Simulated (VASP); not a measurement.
# NaTaSnO5 (C2/c) in VASP: single point with PBE

Aim: the single point of NaTaSnO5 with PBE.

Everything below comes from runs of VASP 6.6.1. Logs are shortened: lines on timing, memory, paths and dates and some standing lists are left out, and cuts for length are marked.

## (1) The cell of the first run

It takes space group C2/c (No. 15, monoclinic). The conventional cell has a = 7.107 Å, b = 9.262 Å, c = 7.691 Å, α = 90.00°, β = 114.86°, γ = 90.00°. Within 3.4 Å of Na (site symmetry 2) lie 7 O at 2.40 to 2.81 Å and 1 Sn at 3.30 Å. Within 2.7 Å of Ta (site symmetry -1) lie 6 O at 2.02 to 2.08 Å. Sn (site symmetry 2) has 4 O at 1.81 to 1.82 Å within 2.4 Å. Within 2.7 Å of O (site symmetry 2) lie 2 Ta at 2.02 Å and 1 Na at 2.40 Å. Within 2.4 Å of O (site symmetry 1) lie 1 Sn at 1.81 Å and 1 Ta at 2.06 Å. Within 2.4 Å of O (site symmetry 1) lie 1 Sn at 1.82 Å and 1 Ta at 2.08 Å.

## (2) Single point, PBE

Contents of INCAR:

```
SYSTEM = NaTaSnO5
  ALGO = Normal
  EDIFF = 1E-7
  ENCUT = 520
  GGA = PE
  ISIF = 2
  ISMEAR = 0
  LASPH = .TRUE.
  LCHARG = .FALSE.
  LREAL = Auto
  LWAVE = .FALSE.
  NBANDS = 76
  NELM = 100
  PREC = Accurate
  SIGMA = 0.241
```

Contents of KPOINTS:

```
k-points
0
G
  5 5 4
  0 0 0
```

Contents of POSCAR:

```
NaTaSnO5
1.0
    3.5533300000      4.6311490000      0.0000000000
    3.5533300000     -4.6311490000      0.0000000000
    3.2332610000      0.0000000000     -6.9788560000
Na Ta Sn O
2 2 2 10
Direct
    0.3259400000      0.6740600000      0.2500000000
    0.6740600000      0.3259400000      0.7500000000
    0.0000000000      0.0000000000      0.0000000000
    0.0000000000      0.0000000000      0.5000000000
    0.3175800000      0.6824200000      0.7500000000
    0.6824200000      0.3175800000      0.2500000000
    0.0663400000      0.9336600000      0.2500000000
    0.9336600000      0.0663400000      0.7500000000
    0.6340800000      0.7574200000      0.5888200000
    0.2425800000      0.3659200000      0.9111800000
    0.3659200000      0.2425800000      0.4111800000
    0.7574200000      0.6340800000      0.0888200000
    0.3030600000      0.8923800000      0.8876300000
    0.1076200000      0.6969400000      0.6123700000
    0.6969400000      0.1076200000      0.1123700000
    0.8923800000      0.3030600000      0.3876300000
```

Potentials or basis: VASP PAW PBE potentials, release 64 (Na_pv, Ta_pv, Sn_d, O).

Launch:

```bash
$ cat potpaw_PBE.64/Na_pv/POTCAR potpaw_PBE.64/Ta_pv/POTCAR potpaw_PBE.64/Sn_d/POTCAR potpaw_PBE.64/O/POTCAR > POTCAR
$ mpirun -np 1 vasp_std > vasp.out
```

OUTCAR:

```text
SYSTEM = NaTaSnO5
   EDIFF = 1E-7
   ENCUT = 520
   GGA = PE
   ISIF = 2
   ISMEAR = 0
   LASPH = .TRUE.
   LREAL = Auto
   NELM = 100
   PREC = Accurate

 ion  position               nearest neighbor table
   1  0.326  0.674  0.250-
   2  0.674  0.326  0.750-
   3  0.000  0.000  0.000-   7 2.02   8 2.02  10 2.06  12 2.06  13 2.08  15 2.08   5 3.51   6 3.51
                             5 3.67   6 3.67
   4  0.000  0.000  0.500-   7 2.02   8 2.02   9 2.06  11 2.06  14 2.08  16 2.08   5 3.51   6 3.51
                             6 3.67   5 3.67
   5  0.318  0.682  0.750-   9 1.81  10 1.81  13 1.82  14 1.82   3 3.51   4 3.51   4 3.67   3 3.67

   6  0.682  0.318  0.250-  11 1.81  12 1.81  15 1.82  16 1.82   3 3.51   4 3.51   3 3.67   4 3.67

   7  0.066  0.934  0.250-   3 2.02   4 2.02
   8  0.934  0.066  0.750-   3 2.02   4 2.02
   9  0.634  0.757  0.589-   5 1.81   4 2.06
  10  0.243  0.366  0.911-   5 1.81   3 2.06
  11  0.366  0.243  0.411-   6 1.81   4 2.06
  12  0.757  0.634  0.089-   6 1.81   3 2.06
  13  0.303  0.892  0.888-   5 1.82   3 2.08
  14  0.108  0.697  0.612-   5 1.82   4 2.08
  15  0.697  0.108  0.112-   6 1.82   3 2.08
  16  0.892  0.303  0.388-   6 1.82   4 2.08

  LATTYP: Found a base centered monoclinic cell.
 ALAT       =     7.1066600000
 B/A-ratio  =     1.3033264572
 C/A-ratio  =     1.0822876433
 COS(beta)  =    -0.4203707848

  Lattice vectors:

 A1 = (  -3.5533300000,  -4.6311490000,   0.0000000000)
 A2 = (  -3.5533300000,   4.6311490000,   0.0000000000)
 A3 = (   3.2332610000,   0.0000000000,  -6.9788560000)

Analysis of symmetry for initial positions (statically):
=====================================================================
 Subroutine PRICEL returns:
 Original cell was already a primitive cell.

 Routine SETGRP: Setting up the symmetry group for a
 base centered monoclinic supercell.

 Subroutine GETGRP returns: Found  4 space group operations
 (whereof  2 operations were pure point group operations)
 out of a pool of  4 trial point group operations.

The static configuration has the point symmetry S_2 .
 The point group associated with its full space group is C_2h.

Analysis of symmetry for dynamics (positions and initial velocities):
=====================================================================
 Subroutine PRICEL returns:
 Original cell was already a primitive cell.

 Routine SETGRP: Setting up the symmetry group for a
 base centered monoclinic supercell.

 Subroutine GETGRP returns: Found  4 space group operations
 (whereof  2 operations were pure point group operations)
 out of a pool of  4 trial point group operations.

The dynamic configuration has the point symmetry S_2 .
 The point group associated with its full space group is C_2h.

 Subroutine INISYM returns: Found  4 space group operations
 (whereof  2 operations are pure point group operations),
 and found     1 'primitive' translations

----------------------------------------------------------------------------------------

                                     Primitive cell

  volume of cell :     229.6881

  direct lattice vectors                    reciprocal lattice vectors
     3.553330000  4.631149000  0.000000000     0.140713078  0.107964568  0.065191502
     3.553330000 -4.631149000  0.000000000     0.140713078 -0.107964568  0.065191502
     3.233261000  0.000000000 -6.978856000     0.000000000  0.000000000 -0.143289960

  length of vectors
     5.837267781  5.837267781  7.691450303     0.188961504  0.188961504  0.143289960

  position of ions in fractional coordinates (direct lattice)
     0.325940000  0.674060000  0.250000000
     0.674060000  0.325940000  0.750000000
     0.000000000  0.000000000  0.000000000
     1.000000000  1.000000000  0.500000000
     0.317580000  0.682420000  0.750000000
     0.682420000  0.317580000  0.250000000
[... 8 lines left out ...]
     0.696940000  0.107620000  0.112370000
     0.892380000  0.303060000  0.387630000

  ion indices of the primitive-cell ions
   primitive index   ion index
                 1           1
                 2           2
                 3           3
                 4           4
                 5           5
                 6           6
[... 8 lines left out ...]
                15          15
                16          16

----------------------------------------------------------------------------------------

 KPOINTS: k-points

Automatic generation of k-mesh.
 Grid dimensions read from file:
 generate k-points for:    5    5    4

 Generating k-lattice:

  Cartesian coordinates                     Fractional coordinates (reciprocal lattice)
     0.028142616  0.021592914  0.013038300     0.200000000 -0.000000000 -0.000000000
     0.028142616 -0.021592914  0.013038300    -0.000000000  0.200000000 -0.000000000
     0.000000000  0.000000000 -0.035822490     0.000000000  0.000000000  0.250000000

  Length of vectors
     0.037792301  0.037792301  0.035822490

  Shift w.r.t. Gamma in fractional coordinates (k-lattice)
     0.000000000  0.000000000  0.000000000

 Subroutine IBZKPT returns following result:
 ===========================================

 Found     33 irreducible k-points:

 Following reciprocal coordinates:
            Coordinates               Weight
  0.000000  0.000000  0.000000      1.000000
  0.200000  0.000000  0.000000      4.000000
  0.400000  0.000000  0.000000      4.000000
  0.200000  0.200000  0.000000      2.000000
  0.400000  0.200000  0.000000      4.000000
 -0.400000  0.200000  0.000000      4.000000
[... 16 lines left out ...]
 -0.200000 -0.400000  0.250000      4.000000
 -0.200000 -0.200000  0.250000      2.000000
 [... further k-points ...]
   k-points           NKPTS =     33   k-points in BZ     NKDIM =     33   number of bands    NBANDS=     76
   number of dos      NEDOS =    301   number of ions     NIONS =     16
   total plane-waves  NPLWV = 138240
   dimension x,y,z NGX =    48 NGY =   48 NGZ =   60
   dimension x,y,z NGXF=    96 NGYF=   96 NGZF=  120
   ions per type =               2   2   2  10
   NGX,Y,Z   is equivalent  to a cutoff of  13.67, 13.67, 12.97 a.u.
   NGXF,Y,Z  is equivalent  to a cutoff of  27.34, 27.34, 25.94 a.u.
 SYSTEM =  NaTaSnO5
   PREC   = accura    normal or accurate (medium, high low for compatibility)
   ISTART =      0    job   : 0-new  1-cont  2-samecut
   ICHARG =      2    charge: 1-file 2-atom 10-const
   ISPIN  =      1    spin polarized calculation?
   LNONCOLLINEAR =      F non collinear calculations
   LSORBIT =      F    spin-orbit coupling
   LASPH  =      T    aspherical Exc in radial PAW
   ENCUT  =  520.0 eV  38.22 Ry    6.18 a.u.  10.85 10.85 14.30*2*pi/ulx,y,z
   NELM   =    100;   NELMIN=  2; NELMDL= -5     # of ELM steps
   EDIFF  = 0.1E-06   stopping-criterion for ELM
   LREAL  =      T    real-space projection
   EDIFFG = 0.1E-05   stopping-criterion for IOM
   NSW    =      0    number of steps for IOM
   IBRION =     -1    ionic relax: 0-MD 1-quasi-New 2-CG
   NFREE  =      0    steps in history (QN), initial steepest desc. (CG)
   ISIF   =      2    stress and relaxation
   ISYM   =      2    0-nonsym 1-usesym 2-fastsym
   POTIM  = 0.5000    time-step for ionic-motion
   TEBEG  =    0.0;   TEEND  =   0.0 temperature during run
   PSTRESS=    0.0 pullay stress
   NELECT =     124.0000    total number of electrons
   NUPDOWN=      -1.0000    fix difference up-down
   EMIN   =  10.00;   EMAX   =-10.00  energy-range for DOS
   EFERMI =   0.00;   METHOD = LEGACY
   ISMEAR =     0;   SIGMA  =   0.24  broadening in eV -4-tet -1-fermi 0-gaus
   EFERMI_NEDOS =   21; number of points for ismear=-14 and -15
   IALGO  =     38    algorithm
   IMIX   =      4    mixing-type and parameters
     AMIX     =   0.40;   BMIX     =  1.00
     AMIX_MAG =   1.60;   BMIX_MAG =  1.00
  volume/ion in A,a.u.               =      14.36        96.88
  Fermi-wavevector in a.u.,A,eV,Ry     =   1.333018  2.519038 24.176681  1.776936
  Thomas-Fermi vector in A             =   2.461908
   LORBIT       =      0    0 simple, 1 ext, 2 COOP (PROOUT), +10 PAW based schemes
   GGA     = PE    functional components
   LHFCALC =     F    Hartree Fock is set to
   AEXX    =    0.0000 exact exchange contribution
   IVDW    =     0    specifies the selected vdW correction
   LEPSILON=     F    determine dielectric tensor
   LRPA    =     F    only Hartree local field effects (RPA)
 non-spin polarized calculation
 Gauss-broadening in eV      SIGMA  =   0.24
  energy-cutoff  :      520.00
  volume of cell :      229.69
 maximum number of plane-waves:      6200
 NGX is ok and might be reduce to    48

 number of electron     124.0000007 magnetization

 Free energy of the ion-electron system (eV)
  ---------------------------------------------------
  ext. energy  EPLUGINS =         0.00000000
  ---------------------------------------------------
  free energy    TOTEN  =      -114.93130281 eV

  energy without entropy =     -114.93130281  energy(sigma->0) =     -114.93130281

 E-fermi :   2.5186     XC(G=0):  -9.6914

 val. band max:        1.4479822544   @ k =   0.2000   0.0000   0.2500
 cond. band min:       4.8267606939   @ k =   0.0000   0.0000   0.0000
 fundamental gap:      3.3787784395
 Fermi energy:         2.5185765594

 k-point     1 :       0.0000    0.0000    0.0000
  band No.  band energies     occupation
      1     -32.7590      2.00000
      2     -32.7409      2.00000
      3     -32.7216      2.00000
      4     -32.7178      2.00000
      5     -32.7173      2.00000
      6     -32.6417      2.00000
[... 66 lines left out ...]
     73       9.5305      0.00000
     74       9.8481      0.00000

 k-point     2 :       0.2000    0.0000    0.0000
  band No.  band energies     occupation
      1     -32.7590      2.00000
      2     -32.7409      2.00000
      3     -32.7216      2.00000
      4     -32.7178      2.00000
      5     -32.7173      2.00000
      6     -32.6417      2.00000
[... 66 lines left out ...]
     73       9.4137      0.00000
     74       9.8383      0.00000

 k-point     3 :       0.4000    0.0000    0.0000
  band No.  band energies     occupation
      1     -32.7590      2.00000
      2     -32.7410      2.00000
      3     -32.7216      2.00000
      4     -32.7179      2.00000
      5     -32.7173      2.00000
      6     -32.6417      2.00000
[... 1606 lines left out ...]
     73       9.5048      0.00000
     74       9.6005      0.00000

 k-point    24 :      -0.2000   -0.2000    0.2500
  band No.  band energies     occupation
      1     -32.7524      2.00000
      2     -32.7416      2.00000
      3     -32.7185      2.00000
      4     -32.7180      2.00000
      5     -32.7130      2.00000
      6     -32.6554      2.00000
[... 66 lines left out ...]
     73       9.6069      0.00000
     74       9.8154      0.00000

 [... further k-points ...]

 [bands above 74 left out]

------------------------ aborting loop because EDIFF is reached ----------------------------------------

  FORCE on cell =-STRESS in cart. coord.  units (eV):
  Direction    XX          YY          ZZ          XY          YZ          ZX
  --------------------------------------------------------------------------------------
  -------------------------------------------------------------------------------------
  Total       11.3678773     15.5233822     14.3247297      0.0000000      0.0000000     -1.5504084
  in kB       79.2960275    108.2825322     99.9213952      0.0000000      0.0000000    -10.8147918
  external PRESSURE =      95.8333183 kB  Pullay stress =       0.0000000 kB

 VOLUME and BASIS-vectors are now :
 -----------------------------------------------------------------------------
  energy-cutoff  :      520.00
  volume of cell :      229.69
      direct lattice vectors                 reciprocal lattice vectors
     3.553330000  4.631149000  0.000000000     0.140713078  0.107964568  0.065191502
     3.553330000 -4.631149000  0.000000000     0.140713078 -0.107964568  0.065191502
     3.233261000  0.000000000 -6.978856000     0.000000000  0.000000000 -0.143289960

 POSITION                                       TOTAL-FORCE (eV/Angst)
 -----------------------------------------------------------------------------------
      4.36165     -1.61220     -1.74471        -0.000000     -0.140259      0.000000
      5.97828      1.61220     -5.23414        -0.000000      0.140259      0.000000
      0.00000      0.00000      0.00000        -0.000000      0.000000      0.000000
      1.61663      0.00000     -3.48943        -0.000000     -0.000000      0.000000
      5.97828     -1.68963     -5.23414        -0.000000     -0.723874      0.000000
      4.36165      1.68963     -1.74471        -0.000000      0.723874     -0.000000
[... 8 lines left out ...]
      3.22219      2.72923     -0.78421        -2.869974      3.967963      3.121970
      5.50110      2.72923     -2.70521         2.869974      3.967963     -3.121970
 -----------------------------------------------------------------------------------
    total drift:                                0.000000     -0.000000     -0.000000

  FREE ENERGIE OF THE ION-ELECTRON SYSTEM (eV)
  ---------------------------------------------------
  free  energy   TOTEN  =      -114.9313028055 eV

  energy  without entropy=     -114.9313028055  energy(sigma->0) =     -114.93130281
```

It took 21 min on 1 thread of Intel Xeon 8481C, shared host; peak memory 0.59 GiB.

Results:

- Free energy: -114.9313 eV
- Pressure: 9.6 GPa
- Largest force: 6.064 eV/Å
- Band gap on the k mesh: 3.38 eV

Forces on the atoms (eV/Å):
```
Na   0.000 -0.140  0.000
Na   0.000  0.140  0.000
Ta   0.000  0.000  0.000
Ta   0.000  0.000  0.000
Sn   0.000 -0.724  0.000
Sn   0.000  0.724  0.000
O    0.000 -0.680  0.000
O    0.000  0.680  0.000
O    3.547  3.518  3.438
O   -3.547  3.518 -3.438
O   -3.547 -3.518 -3.438
O    3.547 -3.518  3.438
O    2.870 -3.968 -3.122
O   -2.870 -3.968  3.122
O   -2.870  3.968  3.122
O    2.870  3.968 -3.122
```

Caveat: the cell stands under pressure; spin-orbit coupling is left out, which moves the levels of the heavy elements; forces of over 1 eV/Å act on the atoms, so gaps and moduli don't describe the material at rest.
